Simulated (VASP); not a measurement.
# C (C2/m) in VASP: a series of runs

The runs below take C through relaxation of cell and atoms, with PBEsol.

Everything below comes from runs of VASP 6.6.1. Logs are shortened: lines on timing, memory, paths and dates and some standing lists are left out, and cuts for length are marked.

## Step 1: The cell of the first run

It takes space group C2/m (No. 12, monoclinic). The conventional cell has a = 4.259 Å, b = 2.459 Å, c = 3.891 Å, α = 90.00°, β = 111.25°, γ = 90.00°. Within 1.9 Å of C (site symmetry m) lie 3 C at 1.42 Å.

## Step 2: Relaxation of cell and atoms, PBEsol

File INCAR:

```
SYSTEM = C
ALGO = Normal
EDIFF = 1E-6
EDIFFG = -0.001
ENCUT = 600
GGA = PS
IBRION = 2
ISIF = 3
ISMEAR = 0
LASPH = .True.
LCHARG = .False.
LREAL = .False.
LWAVE = .False.
NELM = 100
NSW = 80
PREC = Accurate
SIGMA = 0.01
```

File KPOINTS:

```
k-points
0
Gamma
  14 14 8
  0 0 0
```

File POSCAR:

```
C
1.0
    2.1294220559     -1.2294315721     -0.0088643694
    2.1294220559      1.2294315721     -0.0088643694
   -1.3950281292      0.0000000000      3.6324023122
C
2
Direct
    0.8333473173      0.8333473173      0.0000404597
    0.1666526827      0.1666526827      0.9999595403
```

Potentials or basis: VASP PAW PBE potentials, release 64 (C).

Launch:

```sh
cat potpaw_PBE.64/C/POTCAR > POTCAR
mpirun -np 1 vasp_std > vasp.out
```

OUTCAR:

```text
SYSTEM = C
   EDIFF = 1E-6
   EDIFFG = -0.001
   ENCUT = 600
   GGA = PS
   IBRION = 2
   ISIF = 3
   ISMEAR = 0
   LASPH = .True.
   LREAL = .False.
   NELM = 100
   NSW = 80
   PREC = Accurate

 ion  position               nearest neighbor table
   1  0.833  0.833  0.000-   2 1.42   2 1.42   2 1.42
   2  0.167  0.167  1.000-   1 1.42   1 1.42   1 1.42

  LATTYP: Found a base centered monoclinic cell.
 ALAT       =     4.2588810123
 B/A-ratio  =     0.5773495754
 C/A-ratio  =     0.9136374345
 COS(beta)  =    -0.3624030828

  Lattice vectors:

 A1 = (   2.1294220559,  -1.2294315721,  -0.0088643694)
 A2 = (   2.1294220559,   1.2294315721,  -0.0088643694)
 A3 = (  -1.3950281292,   0.0000000000,   3.6324023122)

Analysis of symmetry for initial positions (statically):
=====================================================================
 Subroutine PRICEL returns:
 Original cell was already a primitive cell.

 Routine SETGRP: Setting up the symmetry group for a
 base centered monoclinic supercell.

 Subroutine GETGRP returns: Found  4 space group operations
 (whereof  4 operations were pure point group operations)
 out of a pool of  4 trial point group operations.

The static configuration has the point symmetry C_2h.

Analysis of symmetry for dynamics (positions and initial velocities):
=====================================================================
 Subroutine PRICEL returns:
 Original cell was already a primitive cell.

 Routine SETGRP: Setting up the symmetry group for a
 base centered monoclinic supercell.

 Subroutine GETGRP returns: Found  4 space group operations
 (whereof  4 operations were pure point group operations)
 out of a pool of  4 trial point group operations.

The dynamic configuration has the point symmetry C_2h.

 Subroutine INISYM returns: Found  4 space group operations
 (whereof  4 operations are pure point group operations),
 and found     1 'primitive' translations

----------------------------------------------------------------------------------------

                                     Primitive cell

  volume of cell :      18.9887

  direct lattice vectors                    reciprocal lattice vectors
     2.129422056 -1.229431572 -0.008864369     0.235181487 -0.406692012  0.090321710
     2.129422056  1.229431572 -0.008864369     0.235181487  0.406692012  0.090321710
    -1.395028129  0.000000000  3.632402312     0.001147855  0.000000000  0.275740737

  length of vectors
     2.458865360  2.458865360  3.891073122     0.478400184  0.478400184  0.275743126

  position of ions in fractional coordinates (direct lattice)
     0.833347317  0.833347317  0.000040460
     0.166652683  0.166652683  0.999959540

  ion indices of the primitive-cell ions
   primitive index   ion index
                 1           1
                 2           2

----------------------------------------------------------------------------------------

 KPOINTS: k-points

Automatic generation of k-mesh.
 Grid dimensions read from file:
 generate k-points for:   14   14    8

 Generating k-lattice:

  Cartesian coordinates                     Fractional coordinates (reciprocal lattice)
     0.016798678 -0.029049429  0.006451551     0.071428571  0.000000000  0.000000000
     0.016798678  0.029049429  0.006451551     0.000000000  0.071428571  0.000000000
     0.000143482  0.000000000  0.034467592     0.000000000  0.000000000  0.125000000

  Length of vectors
     0.034171442  0.034171442  0.034467891

  Shift w.r.t. Gamma in fractional coordinates (k-lattice)
     0.000000000  0.000000000  0.000000000

 Subroutine IBZKPT returns following result:
 ===========================================

 Found    429 irreducible k-points:

 Following reciprocal coordinates:
            Coordinates               Weight
  0.000000  0.000000  0.000000      1.000000
  0.071429 -0.000000 -0.000000      4.000000
  0.142857 -0.000000  0.000000      4.000000
  0.214286 -0.000000  0.000000      4.000000
  0.285714  0.000000  0.000000      4.000000
  0.357143 -0.000000  0.000000      4.000000
[... 16 lines left out ...]
  0.214286  0.142857  0.000000      4.000000
  0.285714  0.142857  0.000000      4.000000
 [... further k-points ...]
   k-points           NKPTS =    429   k-points in BZ     NKDIM =    429   number of bands    NBANDS=      8
   number of dos      NEDOS =    301   number of ions     NIONS =      2
   total plane-waves  NPLWV =  12800
   dimension x,y,z NGX =    20 NGY =   20 NGZ =   32
   dimension x,y,z NGXF=    40 NGYF=   40 NGZF=   64
   ions per type =               2
   NGX,Y,Z   is equivalent  to a cutoff of  13.52, 13.52, 13.67 a.u.
   NGXF,Y,Z  is equivalent  to a cutoff of  27.04, 27.04, 27.34 a.u.
 SYSTEM =  C
   PREC   = accura    normal or accurate (medium, high low for compatibility)
   ISTART =      0    job   : 0-new  1-cont  2-samecut
   ICHARG =      2    charge: 1-file 2-atom 10-const
   ISPIN  =      1    spin polarized calculation?
   LNONCOLLINEAR =      F non collinear calculations
   LSORBIT =      F    spin-orbit coupling
   LASPH  =      T    aspherical Exc in radial PAW
   ENCUT  =  600.0 eV  44.10 Ry    6.64 a.u.   4.91  4.91  7.77*2*pi/ulx,y,z
   NELM   =    100;   NELMIN=  2; NELMDL= -5     # of ELM steps
   EDIFF  = 0.1E-05   stopping-criterion for ELM
   LREAL  =      F    real-space projection
   EDIFFG = -.1E-02   stopping-criterion for IOM
   NSW    =     80    number of steps for IOM
   IBRION =      2    ionic relax: 0-MD 1-quasi-New 2-CG
   NFREE  =      1    steps in history (QN), initial steepest desc. (CG)
   ISIF   =      3    stress and relaxation
   ISYM   =      2    0-nonsym 1-usesym 2-fastsym
   POTIM  = 0.5000    time-step for ionic-motion
   TEBEG  =    0.0;   TEEND  =   0.0 temperature during run
   PSTRESS=    0.0 pullay stress
   NELECT =       8.0000    total number of electrons
   NUPDOWN=      -1.0000    fix difference up-down
   EMIN   =  10.00;   EMAX   =-10.00  energy-range for DOS
   EFERMI =   0.00;   METHOD = LEGACY
   ISMEAR =     0;   SIGMA  =   0.01  broadening in eV -4-tet -1-fermi 0-gaus
   EFERMI_NEDOS =   21; number of points for ismear=-14 and -15
   IALGO  =     38    algorithm
   IMIX   =      4    mixing-type and parameters
     AMIX     =   0.40;   BMIX     =  1.00
     AMIX_MAG =   1.60;   BMIX_MAG =  1.00
  volume/ion in A,a.u.               =       9.49        64.07
  Fermi-wavevector in a.u.,A,eV,Ry     =   1.227269  2.319202 20.492949  1.506189
  Thomas-Fermi vector in A             =   2.362239
   LORBIT       =      0    0 simple, 1 ext, 2 COOP (PROOUT), +10 PAW based schemes
   GGA     = PS    functional components
   LHFCALC =     F    Hartree Fock is set to
   AEXX    =    0.0000 exact exchange contribution
   IVDW    =     0    specifies the selected vdW correction
   LEPSILON=     F    determine dielectric tensor
   LRPA    =     F    only Hartree local field effects (RPA)
 conjugate gradient relaxation of ions
 non-spin polarized calculation
 Gauss-broadening in eV      SIGMA  =   0.01
  energy-cutoff  :      600.00
  volume of cell :       18.99
 maximum number of plane-waves:       651
   NGX =  9   NGY =  9   NGZ = 15

--------------------------------------- Ionic step        1  -------------------------------------------

 number of electron       8.0000000 magnetization

 Free energy of the ion-electron system (eV)
  ---------------------------------------------------
  ext. energy  EPLUGINS =         0.00000000
  ---------------------------------------------------
  free energy    TOTEN  =       -19.29534116 eV

  energy without entropy =      -19.29534116  energy(sigma->0) =      -19.29534116

------------------------ aborting loop because EDIFF is reached ----------------------------------------

  FORCE on cell =-STRESS in cart. coord.  units (eV):
  Direction    XX          YY          ZZ          XY          YZ          ZX
  --------------------------------------------------------------------------------------
  -------------------------------------------------------------------------------------
  Total        0.0583966      0.0584103     -0.0248193      0.0000000      0.0000000     -0.0009509
  in kB        4.9272281      4.9283871     -2.0941357      0.0000000      0.0000000     -0.0802297
  external PRESSURE =       2.5871598 kB  Pullay stress =       0.0000000 kB
[... 89 lines left out ...]
  FREE ENERGIE OF THE ION-ELECTRON SYSTEM (eV)
  ---------------------------------------------------
  free  energy   TOTEN  =       -19.2953717101 eV

  energy  without entropy=      -19.2953717101  energy(sigma->0) =      -19.29537171

[... ionic steps 4 to 47 ...]

--------------------------------------- Ionic step       48  -------------------------------------------

 number of electron       7.9999999 magnetization

------------------------ aborting loop because EDIFF is reached ----------------------------------------

  FORCE on cell =-STRESS in cart. coord.  units (eV):
  Direction    XX          YY          ZZ          XY          YZ          ZX
  --------------------------------------------------------------------------------------
  -------------------------------------------------------------------------------------
  Total       -0.0010645     -0.0019031     -0.0092312      0.0000000      0.0000000     -0.0005217
  in kB       -0.0919983     -0.1644756     -0.7978110      0.0000000      0.0000000     -0.0450853
  external PRESSURE =      -0.3514283 kB  Pullay stress =       0.0000000 kB
[... 57 lines left out ...]
  energy  without entropy=      -19.2957802694  energy(sigma->0) =      -19.29578027

--------------------------------------- Ionic step       50  -------------------------------------------

 number of electron       7.9999999 magnetization

 Free energy of the ion-electron system (eV)
  ---------------------------------------------------
  ext. energy  EPLUGINS =         0.00000000
  ---------------------------------------------------
  free energy    TOTEN  =       -19.29578057 eV

  energy without entropy =      -19.29578057  energy(sigma->0) =      -19.29578057

 E-fermi :   3.9669     XC(G=0): -10.1873

 val. band max:        3.8252630936   @ k =  -0.2857   0.3571   0.1250
 cond. band min:       4.6517880048   @ k =  -0.3571   0.3571   0.5000
 fundamental gap:      0.8265249113
 Fermi energy:         3.9669216388

 k-point     1 :       0.0000    0.0000    0.0000
  band No.  band energies     occupation
      1     -15.4370      2.00000
      2      -2.6957      2.00000
      3       1.2106      2.00000
      4       1.2111      2.00000
      5       7.8443      0.00000
      6      12.5577      0.00000
      7      12.5582      0.00000
      8      15.6745      0.00000
[... 243 lines left out ...]
 k-point    24 :       0.2857    0.1429    0.0000
  band No.  band energies     occupation
      1     -13.9513      2.00000
      2      -2.6386      2.00000
      3      -1.4676      2.00000
      4      -1.3497      2.00000
      5      10.4157      0.00000
      6      11.5946      0.00000
      7      13.7880      0.00000
      8      15.5200      0.00000

 [... further k-points ...]
[... 5 lines left out ...]
  --------------------------------------------------------------------------------------
  -------------------------------------------------------------------------------------
  Total        0.0004312     -0.0018182     -0.0001786      0.0000000      0.0000000     -0.0003999
  in kB        0.0372819     -0.1571928     -0.0154392      0.0000000      0.0000000     -0.0345710
  external PRESSURE =      -0.0451167 kB  Pullay stress =       0.0000000 kB
[... 17 lines left out ...]
  FREE ENERGIE OF THE ION-ELECTRON SYSTEM (eV)
  ---------------------------------------------------
  free  energy   TOTEN  =       -19.2957805730 eV

  energy  without entropy=      -19.2957805730  energy(sigma->0) =      -19.29578057

 reached required accuracy - stopping structural energy minimisation
```

It took 10 min on 1 thread of Intel Xeon Platinum 8259CL at 2.50GHz (Skylake/Cascade Lake), shared host; peak memory 0.18 GiB.

What came out:

```
Free energy                           : -19.2958 eV
Relaxed volume                        : 9.27 Å³/atom
Relaxed cell                          : a = 2.460 Å, b = 2.460 Å, c = 3.810 Å, α = 108.78°, β = 108.78°, γ = 60.00°
Space group after relaxing (to 0.1 Å) : R-3m (No. 166)
Energy gained by relaxing             : 0.2 meV/atom
Ionic steps                           : 50
Pressure after relaxing               : 0.0 GPa
```

The path:
```
step  energy change (eV)  largest force (eV/Å)  pressure (GPa)  volume (Å³)
   1              0.0000                0.0001            0.26        18.99
   3              0.0000                0.0000           -0.12        19.00
   5             -0.0001                0.0005           -0.16        18.95
   7             -0.0003                0.0030           -0.63        18.73
   9             -0.0003                0.0026           -0.57        18.72
  11             -0.0004                0.0012           -0.27        18.64
  13             -0.0004                0.0028           -0.05        18.57
  15             -0.0004                0.0032            0.02        18.56
  17             -0.0004                0.0023           -0.02        18.56
  19             -0.0004                0.0005           -0.06        18.56
  21             -0.0004                0.0015           -0.04        18.56
  23             -0.0004                0.0005           -0.04        18.56
  25             -0.0004                0.0005           -0.04        18.56
  27             -0.0004                0.0004            0.00        18.56
  29             -0.0004                0.0004            0.00        18.56
  31             -0.0004                0.0012           -0.02        18.55
  33             -0.0004                0.0087            0.01        18.55
  35             -0.0004                0.0058            0.02        18.55
  37             -0.0004                0.0041            0.00        18.55
  39             -0.0004                0.0039            0.00        18.55
  41             -0.0004                0.0030           -0.01        18.55
  43             -0.0004                0.0026            0.00        18.55
  45             -0.0004                0.0011           -0.01        18.54
  47             -0.0004                0.0009           -0.02        18.54
  49             -0.0004                0.0012           -0.02        18.54
  50             -0.0004                0.0005            0.00        18.53
```

Final structure:
```
C
1.0
     2.13021   -1.22992   -0.01049
     2.13021    1.22992   -0.01049
    -1.39865    0.00000    3.54354
C
2
Direct
  0.83335 0.83335 0.00006
  0.16665 0.16665 0.99994
```

Caveat: this functional lacks dispersion, which binds layers or chains, so the pressure and a relaxed spacing across them are unreliable; the PAW data sets were made with another functional, which shifts forces and pressure a little.

## Step 3: Relaxation of cell and atoms, PBEsol, target pressure 3 GPa, at which the enthalpy is minimised

This run uses another cell than the first one, of 9.54 Å³/atom.

File INCAR:

```
SYSTEM = C
ALGO = Normal
EDIFF = 1E-6
EDIFFG = -0.001
ENCUT = 600
GGA = PS
IBRION = 2
ISIF = 3
ISMEAR = 0
LASPH = .TRUE.
LCHARG = .FALSE.
LREAL = .FALSE.
LWAVE = .FALSE.
NELM = 60
NSW = 80
PREC = Accurate
PSTRESS = 30.0
SIGMA = 0.01
```

File KPOINTS:

```
k-points
0
G
  14 14 8
  0 0 0
```

File POSCAR:

```
C
1.0
    2.1293959968     -1.2294225056     -0.0102474541
    2.1293959968      1.2294225056     -0.0102474541
   -1.3973001682      0.0000000000      3.6492604793
C
2
Direct
    0.8333462079      0.8333462079      0.0000376161
    0.1666537921      0.1666537921      0.9999623839
```

Potentials or basis: VASP PAW PBE potentials, release 64 (C).

Launch:

```sh
cat potpaw_PBE.64/C/POTCAR > POTCAR
mpirun -np 1 vasp_std > vasp.out
```

Run time: 7.8 min. Hardware: 1 thread of Intel Xeon Platinum 8259CL at 2.50GHz (Skylake/Cascade Lake), shared host; peak memory 0.18 GiB.

Results (log left out):

```yaml
Free_energy: -19.2830 eV
Relaxed_volume: 8.35 Å³/atom
Relaxed_cell: a = 2.454 Å, b = 2.454 Å, c = 3.502 Å, α = 110.46°, β = 110.46°, γ = 60.00°
Space_group_after_relaxing_to_0.1_Å: R-3m (No. 166)
Energy_change_on_relaxing_the_run_minimises_the_enthalpy: +6.2 meV/atom
Ionic_steps: 18
Pressure_after_relaxing: 3.0 GPa
```

Step by step:
| step | energy change (eV) | largest force (eV/Å) | pressure (GPa) | volume (Å³) |
| --- | --- | --- | --- | --- |
| 1 | 0.0000 | 0.0001 | 0.26 | 19.07 |
| 2 | 0.0078 | 0.0008 | 6.04 | 18.62 |
| 3 | 0.0024 | 0.0003 | 3.32 | 18.83 |
| 4 | 0.0021 | 0.0009 | 3.37 | 18.64 |
| 5 | 0.0020 | 0.0043 | 3.52 | 18.07 |
| 6 | 0.0092 | 0.0167 | 4.09 | 16.93 |
| 7 | 0.0166 | 0.0249 | 4.47 | 16.50 |
| 8 | 0.0133 | 0.0214 | 4.32 | 16.67 |
| 9 | 0.0149 | 0.0844 | -3.72 | 17.00 |
| 10 | 0.0120 | 0.0122 | 3.01 | 16.72 |
| 11 | 0.0120 | 0.0125 | 2.97 | 16.72 |
| 12 | 0.0121 | 0.0520 | 2.98 | 16.72 |
| 13 | 0.0120 | 0.0090 | 2.97 | 16.72 |
| 14 | 0.0122 | 0.0293 | 2.99 | 16.71 |
| 15 | 0.0121 | 0.0018 | 2.98 | 16.72 |
| 16 | 0.0121 | 0.0014 | 2.99 | 16.72 |
| 17 | 0.0123 | 0.0006 | 3.01 | 16.71 |
| 18 | 0.0124 | 0.0004 | 3.01 | 16.70 |

Final structure:
```yaml
crystal:
  lattice:
    - [2.12483, -1.22676, -0.01080]
    - [2.12483, 1.22676, -0.01080]
    - [-1.39729, 0.00000, 3.21114]
  atoms:
    - { symbol: C, position: [0.83341, 0.83341, 0.00024] }
    - { symbol: C, position: [0.16659, 0.16659, 0.99976] }
```

Caveat: the cell is relaxed towards a set pressure, so the run minimises the enthalpy, not the energy; this functional lacks dispersion, which binds layers or chains, so the pressure and a relaxed spacing across them are unreliable; the PAW data sets were made with another functional, which shifts forces and pressure a little.
